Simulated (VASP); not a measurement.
# Zn3Cd2S5 (P1) in VASP: relaxation of cell and atoms with PBE

Aim: the relaxation of cell and atoms of Zn3Cd2S5 with PBE.

Program: VASP 6.6.1. These are calculated values, not measurements. Logs are shortened: lines on timing, memory, paths and dates and some standing lists are left out, and cuts for length are marked.

### Step 1. The cell of the first run

The typed cell holds 10 atoms: a = 3.880 Å, b = 3.987 Å, c = 14.185 Å, α = 97.92°, β = 96.18°, γ = 87.20°.

### Step 2. Relaxation of cell and atoms, PBE

Input file INCAR:

```
  PREC = Accurate
  ENCUT = 600
  EDIFF = 1E-6
  ISMEAR = 0
  SIGMA = 0.1
  LREAL = False
  LASPH = True
  NELM = 80
  ALGO = Normal
  ISIF = 3
  LWAVE = False
  LCHARG = False
  GGA = PE
  IBRION = 2
  NSW = 80
  EDIFFG = -0.025
  KPAR = 4
```

Input file KPOINTS:

```
Automatic mesh
0
Gamma
  4 4 4
```

Input file POSCAR:

```
Zn3Cd2S5
1.0
    0.0959221138     -3.8777471853      0.0708026617
    3.9855721259     -0.0959221138      0.0179567498
   -1.9762092745      1.7323648103     13.9394870008
Zn Cd S
3 2 5
Direct
    0.6403392252      0.6468466452      0.1895142213
    0.0183034545     -0.0433013868     -0.0108892670
    0.4264916663      0.3835834461      0.8025817450
    0.8156297205      0.7873826672      0.6257354734
    0.1349208520      0.1922629198      0.3745462661
    0.1953952882      0.7652122958      0.5055628924
    0.6290273457      0.1588045635      0.2655920213
    0.0328645068      0.4993845548      0.0958059944
    0.4402881166      0.9897361709      0.9193857543
    0.9167398243      0.3700881236      0.7321648988
```

Potentials or basis: VASP PAW PBE potentials, release 64 (Zn, Cd, S).

Command:

```sh
$ cat potpaw_PBE.64/Zn/POTCAR potpaw_PBE.64/Cd/POTCAR potpaw_PBE.64/S/POTCAR > POTCAR
$ mpirun -np 4 vasp_std > vasp.out
```

OUTCAR:

```text
PREC = Accurate
   ENCUT = 600
   EDIFF = 1E-6
   ISMEAR = 0
   LREAL = False
   LASPH = True
   NELM = 80
   ISIF = 3
   GGA = PE
   IBRION = 2
   NSW = 80
   EDIFFG = -0.025

 ion  position               nearest neighbor table
   1  0.640  0.647  0.190-   8 2.14   7 2.17   7 2.36   8 2.63
   2  0.018  0.957  0.989-   9 2.02   9 2.36   8 2.46   8 2.52
   3  0.426  0.384  0.803-  10 2.12  10 2.24   9 2.43   9 2.73
   4  0.816  0.787  0.626-   6 2.36  10 2.39  10 2.61   6 2.79
   5  0.135  0.192  0.375-   7 2.36   7 2.58   6 2.67   6 2.74
   6  0.195  0.765  0.506-   4 2.36   5 2.67   5 2.74   4 2.79
   7  0.629  0.159  0.266-   1 2.17   1 2.36   5 2.36   5 2.58
   8  0.033  0.499  0.096-   1 2.14   2 2.46   2 2.52   1 2.63
   9  0.440  0.990  0.919-   2 2.02   2 2.36   3 2.43   3 2.73
  10  0.917  0.370  0.732-   3 2.12   3 2.24   4 2.39   4 2.61

  LATTYP: Found a triclinic cell.
 ALAT       =     3.8795795264
 B/A-ratio  =     1.3984363989
 C/A-ratio  =     4.2837180716
 COS(alpha) =     0.0020580723
 COS(beta)  =     0.3984976478
 COS(gamma) =     0.6791885284

  Lattice vectors:

 A1 = (  -0.0959221138,   3.8777471853,  -0.0708026617)
 A2 = (   3.8896500121,   3.7818250715,  -0.0528459119)
 A3 = (  -6.1867792049,   6.2149737879, -14.1170058238)

Analysis of symmetry for initial positions (statically):
=====================================================================
 Subroutine PRICEL returns:
 Original cell was already a primitive cell.

 Routine SETGRP: Setting up the symmetry group for a
 triclinic supercell.

 Subroutine GETGRP returns: Found  1 space group operations
 (whereof  1 operations were pure point group operations)
 out of a pool of  2 trial point group operations.

The static configuration has the point symmetry C_1 .

Analysis of symmetry for dynamics (positions and initial velocities):
=====================================================================
 Subroutine PRICEL returns:
 Original cell was already a primitive cell.

 Routine SETGRP: Setting up the symmetry group for a
 triclinic supercell.

 Subroutine GETGRP returns: Found  1 space group operations
 (whereof  1 operations were pure point group operations)
 out of a pool of  2 trial point group operations.

The dynamic configuration has the point symmetry C_1 .

 Subroutine INISYM returns: Found  1 space group operations
 (whereof  1 operations are pure point group operations),
 and found     1 'primitive' translations

----------------------------------------------------------------------------------------

                                     Primitive cell

  volume of cell :     215.9171

  direct lattice vectors                    reciprocal lattice vectors
     0.095922114 -3.877747185  0.070802662    -0.006336749 -0.257470604  0.031099442
     3.985572126 -0.095922114  0.017956750     0.250913206  0.006840707  0.034721967
    -1.976209274  1.732364810 13.939487001    -0.000291038  0.001298955  0.071535960

  length of vectors
     3.879579526  3.986766693 14.185055121     0.259419432  0.253396621  0.071548344

  position of ions in fractional coordinates (direct lattice)
     0.640339225  0.646846645  0.189514221
     0.018303454  0.956698613  0.989110733
     0.426491666  0.383583446  0.802581745
     0.815629720  0.787382667  0.625735473
     0.134920852  0.192262920  0.374546266
     0.195395288  0.765212296  0.505562892
     0.629027346  0.158804563  0.265592021
     0.032864507  0.499384555  0.095805994
     0.440288117  0.989736171  0.919385754
     0.916739824  0.370088124  0.732164899

  ion indices of the primitive-cell ions
   primitive index   ion index
                 1           1
                 2           2
                 3           3
                 4           4
                 5           5
                 6           6
                 7           7
                 8           8
                 9           9
                10          10

----------------------------------------------------------------------------------------

 KPOINTS: Automatic mesh

Automatic generation of k-mesh.
 Grid dimensions read from file:
 generate k-points for:    4    4    4

 Generating k-lattice:

  Cartesian coordinates                     Fractional coordinates (reciprocal lattice)
    -0.001584187 -0.064367651  0.007774861     0.250000000  0.000000000  0.000000000
     0.062728302  0.001710177  0.008680492    -0.000000000  0.250000000  0.000000000
    -0.000072760  0.000324739  0.017883990    -0.000000000  0.000000000  0.250000000

  Length of vectors
     0.064854858  0.063349155  0.017887086

  Shift w.r.t. Gamma in fractional coordinates (k-lattice)
     0.000000000  0.000000000  0.000000000

 Subroutine IBZKPT returns following result:
 ===========================================

 Found     36 irreducible k-points:

 Following reciprocal coordinates:
            Coordinates               Weight
  0.000000  0.000000  0.000000      1.000000
  0.250000 -0.000000  0.000000      2.000000
  0.500000 -0.000000  0.000000      1.000000
 -0.000000  0.250000  0.000000      2.000000
  0.250000  0.250000  0.000000      2.000000
  0.500000  0.250000 -0.000000      2.000000
[... 16 lines left out ...]
  0.000000 -0.250000  0.250000      2.000000
  0.250000 -0.250000  0.250000      2.000000
 [... further k-points ...]
   k-points           NKPTS =     36   k-points in BZ     NKDIM =     36   number of bands    NBANDS=     54
   number of dos      NEDOS =    301   number of ions     NIONS =     10
   total plane-waves  NPLWV = 122880
   dimension x,y,z NGX =    32 NGY =   32 NGZ =  120
   dimension x,y,z NGXF=    64 NGYF=   64 NGZF=  240
   ions per type =               3   2   5
   NGX,Y,Z   is equivalent  to a cutoff of  13.71, 13.34, 14.06 a.u.
   NGXF,Y,Z  is equivalent  to a cutoff of  27.42, 26.69, 28.13 a.u.
 SYSTEM =  unknown system
   PREC   = accura    normal or accurate (medium, high low for compatibility)
   ISTART =      0    job   : 0-new  1-cont  2-samecut
   ICHARG =      2    charge: 1-file 2-atom 10-const
   ISPIN  =      1    spin polarized calculation?
   LNONCOLLINEAR =      F non collinear calculations
   LSORBIT =      F    spin-orbit coupling
   LASPH  =      T    aspherical Exc in radial PAW
   ENCUT  =  600.0 eV  44.10 Ry    6.64 a.u.   7.75  7.96 28.33*2*pi/ulx,y,z
   NELM   =     80;   NELMIN=  2; NELMDL= -5     # of ELM steps
   EDIFF  = 0.1E-05   stopping-criterion for ELM
   LREAL  =      F    real-space projection
   EDIFFG = -.3E-01   stopping-criterion for IOM
   NSW    =     80    number of steps for IOM
   IBRION =      2    ionic relax: 0-MD 1-quasi-New 2-CG
   NFREE  =      1    steps in history (QN), initial steepest desc. (CG)
   ISIF   =      3    stress and relaxation
   ISYM   =      2    0-nonsym 1-usesym 2-fastsym
   POTIM  = 0.5000    time-step for ionic-motion
   TEBEG  =    0.0;   TEEND  =   0.0 temperature during run
   PSTRESS=    0.0 pullay stress
   NELECT =      90.0000    total number of electrons
   NUPDOWN=      -1.0000    fix difference up-down
   EMIN   =  10.00;   EMAX   =-10.00  energy-range for DOS
   EFERMI =   0.00;   METHOD = LEGACY
   ISMEAR =     0;   SIGMA  =   0.10  broadening in eV -4-tet -1-fermi 0-gaus
   EFERMI_NEDOS =   21; number of points for ismear=-14 and -15
   IALGO  =     38    algorithm
   IMIX   =      4    mixing-type and parameters
     AMIX     =   0.40;   BMIX     =  1.00
     AMIX_MAG =   1.60;   BMIX_MAG =  1.00
  volume/ion in A,a.u.               =      21.59       145.71
  Fermi-wavevector in a.u.,A,eV,Ry     =   1.222907  2.310958 20.347521  1.495501
  Thomas-Fermi vector in A             =   2.358037
   LORBIT       =      0    0 simple, 1 ext, 2 COOP (PROOUT), +10 PAW based schemes
   GGA     = PE    functional components
   LHFCALC =     F    Hartree Fock is set to
   AEXX    =    0.0000 exact exchange contribution
   IVDW    =     0    specifies the selected vdW correction
   LEPSILON=     F    determine dielectric tensor
   LRPA    =     F    only Hartree local field effects (RPA)
 conjugate gradient relaxation of ions
 non-spin polarized calculation
 Gauss-broadening in eV      SIGMA  =   0.10
  energy-cutoff  :      600.00
  volume of cell :      215.92
 maximum number of plane-waves:      7232
 NGX is ok and might be reduce to    32

--------------------------------------- Ionic step        1  -------------------------------------------

 number of electron      89.9999981 magnetization

 Free energy of the ion-electron system (eV)
  ---------------------------------------------------
  ext. energy  EPLUGINS =         0.00000000
  ---------------------------------------------------
  free energy    TOTEN  =       -30.37997890 eV

  energy without entropy =      -30.37997890  energy(sigma->0) =      -30.37997890

------------------------ aborting loop because EDIFF is reached ----------------------------------------

  FORCE on cell =-STRESS in cart. coord.  units (eV):
  Direction    XX          YY          ZZ          XY          YZ          ZX
  --------------------------------------------------------------------------------------
  -------------------------------------------------------------------------------------
  Total        2.4353744     15.2721439      6.7981242      0.7218540      4.6388682     -1.0136957
  in kB       18.0712918    113.3244099     50.4443528      5.3563975     34.4219520     -7.5219606
  external PRESSURE =      60.6133515 kB  Pullay stress =       0.0000000 kB
[... 113 lines left out ...]
  FREE ENERGIE OF THE ION-ELECTRON SYSTEM (eV)
  ---------------------------------------------------
  free  energy   TOTEN  =       -31.8856002588 eV

  energy  without entropy=      -31.8856002588  energy(sigma->0) =      -31.88560026

[... ionic steps 4 to 23 ...]

--------------------------------------- Ionic step       24  -------------------------------------------

 number of electron      90.0000009 magnetization

------------------------ aborting loop because EDIFF is reached ----------------------------------------

  FORCE on cell =-STRESS in cart. coord.  units (eV):
  Direction    XX          YY          ZZ          XY          YZ          ZX
  --------------------------------------------------------------------------------------
  -------------------------------------------------------------------------------------
  Total       -0.0342475      0.0269202      0.0502850      0.0298093     -0.0182776      0.0461561
  in kB       -0.2442987      0.1920308      0.3586991      0.2126392     -0.1303797      0.3292463
  external PRESSURE =       0.1021437 kB  Pullay stress =       0.0000000 kB
[... 73 lines left out ...]
  energy  without entropy=      -32.6268108322  energy(sigma->0) =      -32.62681083

--------------------------------------- Ionic step       26  -------------------------------------------

 number of electron      90.0000005 magnetization

 Free energy of the ion-electron system (eV)
  ---------------------------------------------------
  ext. energy  EPLUGINS =         0.00000000
  ---------------------------------------------------
  free energy    TOTEN  =       -32.62722424 eV

  energy without entropy =      -32.62722424  energy(sigma->0) =      -32.62722424

 E-fermi :   1.9326     XC(G=0):  -9.2712

 val. band max:        1.5054178914   @ k =   0.0000   0.0000   0.0000
 cond. band min:       2.9457974192   @ k =   0.0000   0.0000   0.0000
 fundamental gap:      1.4403795278
 Fermi energy:         1.9325614126

 k-point     1 :       0.0000    0.0000    0.0000
  band No.  band energies     occupation
      1     -11.2156      2.00000
      2     -10.8814      2.00000
      3     -10.6749      2.00000
      4     -10.3557      2.00000
      5     -10.2282      2.00000
      6      -6.1748      2.00000
[... 1357 lines left out ...]
     53       7.2013      0.00000
     54       7.4701      0.00000

 [... further k-points ...]

------------------------ aborting loop because EDIFF is reached ----------------------------------------

  FORCE on cell =-STRESS in cart. coord.  units (eV):
  Direction    XX          YY          ZZ          XY          YZ          ZX
  --------------------------------------------------------------------------------------
  -------------------------------------------------------------------------------------
  Total       -0.0307782     -0.0481424     -0.0252203      0.0048014      0.0100264     -0.0101592
  in kB       -0.2194780     -0.3433014     -0.1798447      0.0342384      0.0714975     -0.0724445
  external PRESSURE =      -0.2475414 kB  Pullay stress =       0.0000000 kB
[... 25 lines left out ...]
  FREE ENERGIE OF THE ION-ELECTRON SYSTEM (eV)
  ---------------------------------------------------
  free  energy   TOTEN  =       -32.6272242428 eV

  energy  without entropy=      -32.6272242428  energy(sigma->0) =      -32.62722424

 reached required accuracy - stopping structural energy minimisation
```

Wall time 68 min (4 MPI ranks of Oxide Virtual Turin-like, shared host); peak memory 0.65 GiB.

What came out:

- Free energy: -32.6272 eV
- Relaxed volume: 22.47 Å³/atom
- Relaxed cell: a = 3.980 Å, b = 3.979 Å, c = 14.462 Å, α = 97.91°, β = 97.88°, γ = 89.99°
- Space group after relaxing (to 0.1 Å): I-4m2 (No. 119)
- Energy gained by relaxing: 224.7 meV/atom
- Ionic steps: 26
- Pressure after relaxing: 0.0 GPa
- Largest force after relaxing: 0.021 eV/Å
- Band gap on the k mesh: 1.44 eV

Forces on the atoms (eV/Å):
```
Zn   0.014 -0.016  0.002
Zn  -0.006  0.004 -0.007
Zn  -0.003  0.003 -0.011
Cd   0.002 -0.005 -0.009
Cd  -0.007  0.007  0.017
S   -0.003  0.000 -0.010
S   -0.004 -0.013  0.000
S   -0.012  0.010  0.010
S    0.009  0.010  0.008
S    0.011 -0.001  0.001
```

Step by step:
```
step  energy change (eV)  largest force (eV/Å)  pressure (GPa)  volume (Å³)
   1              0.0000                4.3222            6.06       215.92
   2             -1.4647                1.0528           -3.47       242.12
   3             -1.5056                1.1307           -2.34       236.29
   4             -1.9102                0.8647           -0.76       227.92
   5             -2.0436                0.8095            1.45       219.64
   6             -2.1370                0.4086            0.21       223.59
   7             -2.1385                0.3876            0.04       224.18
   8             -2.1771                0.2602           -0.16       224.83
   9             -2.1868                0.2240           -0.30       225.36
  10             -2.2024                0.1926            0.15       223.75
  11             -2.2062                0.2252            0.56       222.41
  12             -2.2176                0.2096            0.31       223.31
  13             -2.2281                0.1820           -0.17       225.11
  14             -2.2353                0.1057           -0.07       224.75
  15             -2.2371                0.0659            0.03       224.47
  16             -2.2398                0.0574            0.03       224.45
  17             -2.2411                0.0779            0.04       224.44
  18             -2.2428                0.0470           -0.04       224.73
  19             -2.2434                0.0440           -0.11       224.99
  20             -2.2444                0.0423            0.08       224.38
  21             -2.2445                0.0434            0.11       224.27
  22             -2.2455                0.0395            0.00       224.57
  23             -2.2458                0.0481           -0.05       224.78
  24             -2.2467                0.0278            0.01       224.60
  25             -2.2468                0.0331            0.03       224.52
  26             -2.2472                0.0211           -0.02       224.68
```

Final structure:
```yaml
crystal:
  lattice:
    - [-0.00204, -3.97965, -0.00054]
    - [3.97949, -0.00252, -0.00068]
    - [-1.98625, 1.98176, 14.18762]
  atoms:
    - { symbol: Zn, position: [0.59053, 0.59106, 0.18411] }
    - { symbol: Zn, position: [0.00191, 0.00156, 0.00000] }
    - { symbol: Zn, position: [0.40940, 0.40716, 0.81592] }
    - { symbol: Cd, position: [0.80477, 0.80376, 0.61203] }
    - { symbol: Cd, position: [0.19283, 0.19642, 0.38800] }
    - { symbol: S, position: [0.24917, 0.75182, 0.50009] }
    - { symbol: S, position: [0.63644, 0.13759, 0.27561] }
    - { symbol: S, position: [0.04565, 0.54728, 0.09193] }
    - { symbol: S, position: [0.45587, 0.95317, 0.90792] }
    - { symbol: S, position: [0.86343, 0.36018, 0.72440] }
```

A k mesh can miss the band edges.
